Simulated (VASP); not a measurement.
# Ho3N: single point with PBE

The system is Ho3N.

```
Ho N
1.0
     4.93212    0.00000    0.00000
    -2.46606    4.27134    0.00000
     0.00000    0.00000    4.40098
Ho N
3 1
Direct
  0.00000 0.00000 0.50000
  0.33333 0.66667 0.00000
  0.66667 0.33333 0.00000
  0.00000 0.00000 0.00000
```

The cell was built from a structure type or drawn by symmetry, and may not be a known phase.

* Program: VASP 6.6.1
* Task: single point
* Functional: PBE
* Potentials or basis: VASP PAW PBE potentials, release 64 (Ho_3, N), 4f in core
* Cutoff: 600 eV
* k mesh: 5 × 5 × 4
* Occupations: gaussian, width 0.2 eV
* Spin: no spin polarisation
* Dipole correction: no
* Mended: yes
* Further INCAR settings: ALGO = Normal; EDIFF = 1e-06; NBANDS = 24

```json
{"Pressure": "1.2 GPa", "Band gap on the k mesh": "zero (bands 16 and 17 overlap by 1.89 eV)"}
```

Stress tensor (GPa, compression positive):
```
0.95 0.00 0.00
0.00 0.95 0.00
0.00 0.00 1.83
```

Levels at points of the mesh, in eV from the Fermi level:
| k point | band 13 | band 14 | band 15 | band 16 | band 17 | band 18 | band 19 | band 20 |
| --- | --- | --- | --- | --- | --- | --- | --- | --- |
| (0.00, 0.00, 0.00) | -3.52 | -1.02 | 0.47 | 1.07 | 1.07 | 1.17 | 1.17 | 1.63 |
| (0.00, 0.00, 0.50) | -4.13 | -1.49 | -0.83 | -0.82 | -0.82 | 2.37 | 2.37 | 2.76 |

Run time: 46 s on 1 thread of Intel(R) Xeon(R) Platinum 8259CL CPU @ 2.50GHz (Skylake/Cascade Lake), with other jobs on the host, peak memory 0.24 GiB.

Caveat: spin-orbit coupling is left out, which moves the levels of the heavy elements; the 4f electrons are frozen in the core, so they carry no moment and show no levels; the run has no spin polarisation. Spin polarisation is off, so any magnetic state and its effect on volume and gap are missing.
